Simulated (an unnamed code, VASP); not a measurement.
# One calculation of ZrN, two programs

File INCAR:

```
ALGO     = Normal         # electronic algorithm
DIPOL    = 0.5 0.5 0.500
EDIFF    = 1E-6           # SCF threshold, eV
ENCUT    = 520            # plane-wave cutoff, eV
GGA      = PS             # functional
GGA_COMPAT= F            
IDIPOL   = 3            
ISIF     = 2              # what is computed and relaxed
ISMEAR   = 0              # smearing method
LASPH    = T              # aspherical terms in the spheres
LCHARG   = F              # write CHGCAR
LDIPOL   = T            
LREAL    = F              # projectors in reciprocal space
LWAVE    = F              # write WAVECAR
NBANDS   = 72             # bands
NELM     = 120            # most SCF steps
NELMDL   = -8           
PREC     = Accurate       # precision mode
SIGMA    = 0.1            # smearing width, eV
```

KPOINTS

```
k-points
0
Gamma
  11 8 1
```

File POSCAR:

```
ZrN
1.0
    3.2188796042      0.0000000000      0.0000000000
    0.0000000000      4.5521831919      0.0000000000
    0.0000000000      0.0000000000     24.6566388126
Zr N
7 7
Direct
    0.5000000000      0.5000000000      0.3041777128
    0.0000000000      0.0000000000      0.3694518086
    0.5000000000      0.5000000000      0.4347259043
    0.0000000000      0.0000000000      0.5000000000
    0.5000000000      0.5000000000      0.5652740957
    0.0000000000      0.0000000000      0.6305481914
    0.5000000000      0.5000000000      0.6958222872
    0.5000000000      0.0000000000      0.3041777128
    0.0000000000      0.5000000000      0.3694518086
    0.5000000000      0.0000000000      0.4347259043
    0.0000000000      0.5000000000      0.5000000000
    0.5000000000      0.0000000000      0.5652740957
    0.0000000000      0.5000000000      0.6305481914
    0.5000000000      0.0000000000      0.6958222872
```

Input for the unnamed code:

```yaml
crystal:
  lattice:
    - [3.2188796042, 0.0, 0.0]
    - [0.0, 4.5521831919, 0.0]
    - [0.0, 0.0, 24.6566388126]
  atoms:
    - { symbol: Zr, position: [0.5, 0.5, 0.3041777128] }
    - { symbol: "N", position: [0.5, 0.0, 0.3041777128] }
    - { symbol: Zr, position: [0.0, 0.0, 0.3694518086] }
    - { symbol: "N", position: [0.0, 0.5, 0.3694518086] }
    - { symbol: Zr, position: [0.5, 0.5, 0.4347259043] }
    - { symbol: "N", position: [0.5, 0.0, 0.4347259043] }
    - { symbol: Zr, position: [0.0, 0.0, 0.5] }
    - { symbol: "N", position: [0.0, 0.5, 0.5] }
    - { symbol: Zr, position: [0.5, 0.5, 0.5652740957] }
    - { symbol: "N", position: [0.5, 0.0, 0.5652740957] }
    - { symbol: Zr, position: [0.0, 0.0, 0.6305481914] }
    - { symbol: "N", position: [0.0, 0.5, 0.6305481914] }
    - { symbol: Zr, position: [0.5, 0.5, 0.6958222872] }
    - { symbol: "N", position: [0.5, 0.0, 0.6958222872] }
basis:
  ecutwfc: 420
kpoints:
  mp_grid: { grid: [11, 8, 1] }
hamiltonian:
  xc: pbesol
scf:
  occupations: { method: gaussian, width: 0.1 }
output:
  forces: true
  stress: true
  eigenvalues: true
efield:
  axis: 3
  dipole_correction: true
```

Alike in both runs: task single point; functional PBEsol; k mesh 11 × 8 × 1; occupations gaussian, width 0.1 eV; no spin polarisation.

```csv
,VASP,unnamed code
version,VASP 6.6.1,unnamed code
potentials or method,"VASP PAW PBE potentials, release 64 (Zr_sv, N)","scalar-relativistic, plane waves, PAW"
plane-wave cutoff (eV),520,420
valence electrons in the cell,119,119
```

```csv
,VASP,unnamed code,unnamed code less VASP
gap on the k mesh at the Fermi level (eV),none,none,-
rms of the force components (eV/Å),0.520,0.524,+0.0040
```

VASP's potentials were made for PBE, not for PBEsol. A gap of «none» marks a metal or a gap that the smearing closes. The unnamed code's warnings: vacuum density over bound.
